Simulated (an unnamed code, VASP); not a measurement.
Two plane-wave programs on AlMo3C

```xyz
5
Lattice="2.9381 0.0000 0.0000 0.0000 2.9381 0.0000 0.0000 0.0000 8.3215" Properties=species:S:1:pos:R:3 pbc="T T T"
Al    0.0000    0.0000    0.0000
Mo    0.0000    0.0000    4.1607
Mo    0.0000    1.4691    6.2716
Mo    1.4691    0.0000    2.0499
C     1.4691    1.4691    0.0000
```

Alike in both runs: functional PBE; k mesh 6 × 6 × 2; occupations gaussian, width 0.1 eV; no spin polarisation.

The unnamed code relaxed the structure, and its values are those at the end. VASP's run is a single point on that final structure, the one shown.

```csv
,VASP,unnamed code
version,VASP 6.6.1,unnamed code
potentials or method,"VASP PAW PBE potentials, release 64 (Al, Mo_sv, C)","scalar-relativistic, plane waves, PAW"
plane-wave cutoff (eV),520,420
valence electrons in the cell,49,49
```

|  | VASP | unnamed code | unnamed code less VASP |
| --- | --- | --- | --- |
| gap on the k mesh at the Fermi level (eV) | none | none | - |
| pressure (GPa) | 0.3 | 0.0 | -0.28 |
| rms of the force components (eV/Å) | 0.006 | 0.001 | -0.0048 |

A gap of «none» marks a metal or a gap that the smearing closes.

The k mesh is coarse, so the values compare programs but aren't converged.

How long it took:

|  | unnamed code | VASP |
| --- | --- | --- |
| wall time | 19 s | not given |
| run on | 1 thread | 1 core |
| processor | Arm Neoverse V1 | Intel Xeon 8259CL |
| launch command | `dft run input.yaml --threads 1 --pin off --max-ram 2560MiB --backend cpu --events-out ev --progress --plain --runs-dir out` | `mpirun -np 1 vasp_std > vasp.out` |

Each run was timed once on a host shared with other jobs, which can slow it. The unnamed code's time covers its whole relaxation, of 5 steps. The unnamed code was a development build.
